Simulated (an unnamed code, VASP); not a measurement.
Two plane-wave programs on Cd2SnO3

Contents of INCAR:

```
SYSTEM = Cd2SnO3
  ALGO = Fast
  EDIFF = 1E-6
  EDIFFG = -0.04
  ENCUT = 600
  GGA = PE
  IBRION = 2
  ISIF = 3
  ISMEAR = 0
  LASPH = .True.
  LCHARG = .False.
  LREAL = .False.
  LWAVE = .False.
  NELM = 80
  NSW = 90
  PREC = Accurate
  SIGMA = 0.1
```

KPOINTS

```
k-points
0
Gamma
  4 4 4
  0 0 0
```

POSCAR

```
Cd2SnO3
1.0
    2.6156247600     -4.3826494400      0.0000000000
    2.6156247600      4.3826494400      0.0000000000
    0.0000000000      0.0000000000      4.1077918000
Cd Sn O
2 1 3
Direct
    0.0000000000      0.5000000000      0.5000000000
    0.5000000000      0.0000000000      0.5000000000
    0.5000000000      0.5000000000      0.0000000000
    0.1601293000      0.8398707000      0.0000000000
    0.8398707000      0.1601293000      0.0000000000
    0.0000000000      0.0000000000      0.5000000000
```

Input for the unnamed code:

```yaml
crystal:
  lattice:
    - [2.61562476, -4.38264944, 0.0]
    - [2.61562476, 4.38264944, 0.0]
    - [0.0, 0.0, 4.1077918]
  atoms:
    - { symbol: Cd, position: [0.0, 0.5, 0.5] }
    - { symbol: Cd, position: [0.5, 0.0, 0.5] }
    - { symbol: Sn, position: [0.5, 0.5, 0.0] }
    - { symbol: O, position: [0.1601293, 0.8398707, 0.0] }
    - { symbol: O, position: [0.8398707, 0.1601293, 0.0] }
    - { symbol: O, position: [0.0, 0.0, 0.5] }
basis:
  ecutwfc: 420
kpoints:
  mp_grid: { grid: [4, 4, 4] }
hamiltonian:
  xc: pbe
scf:
  occupations: { method: gaussian, width: 0.1 }
  lower_state_search: "off"
output:
  forces: true
  stress: true
  eigenvalues: true
relax:
  adjacent_minimum: "off"
  f_tol: 0.04
  max_steps: 70
  cell: { stress_tol: 0.4 }
```

Change from the starting cell: species swapped into the CeGa2Cu3 type (Cmmm, No. 65).

Alike in both runs: task relaxation of cell and atoms; functional PBE; k mesh 4 × 4 × 4; occupations gaussian, width 0.1 eV; no spin polarisation.

|  | VASP | unnamed code |
| --- | --- | --- |
| version | VASP 6.6.1 | unnamed code |
| potentials or method | VASP PAW PBE potentials, release 64 (Cd, Sn_d, O) | scalar-relativistic, plane waves, PAW |
| plane-wave cutoff (eV) | 600 | 420 |
| valence electrons in the cell | 56 | 72 |

```tsv
	VASP	unnamed code	unnamed code less VASP
gap on the k mesh at the Fermi level, each at its own relaxed structure (eV)	none	none	-
relaxed volume (Å³/atom)	17.45	17.59	+0.144
relaxed length of the cell vector where the two differ most in proportion (Å)	6.059	6.197	+0.1386
```

A gap of «none» marks a metal or a gap that the smearing closes. VASP's potentials hold 56 valence electrons a cell and the unnamed code's 72, so a difference there can come from the potentials and not from the codes.

The k mesh is coarse, so the values compare programs but aren't converged.

How long it took:

- unnamed code: 92 s of wall time on 1 thread of an Intel Xeon at 2.7 GHz, started by `dft run input.yaml --threads 1 --pin off --max-ram 2560MiB --backend cpu --events-out ev --progress --plain --runs-dir out`.

Each time is that of a single run on a shared host, so it is rough. The unnamed code's time covers its whole relaxation, of 18 steps. The unnamed code was a development build.
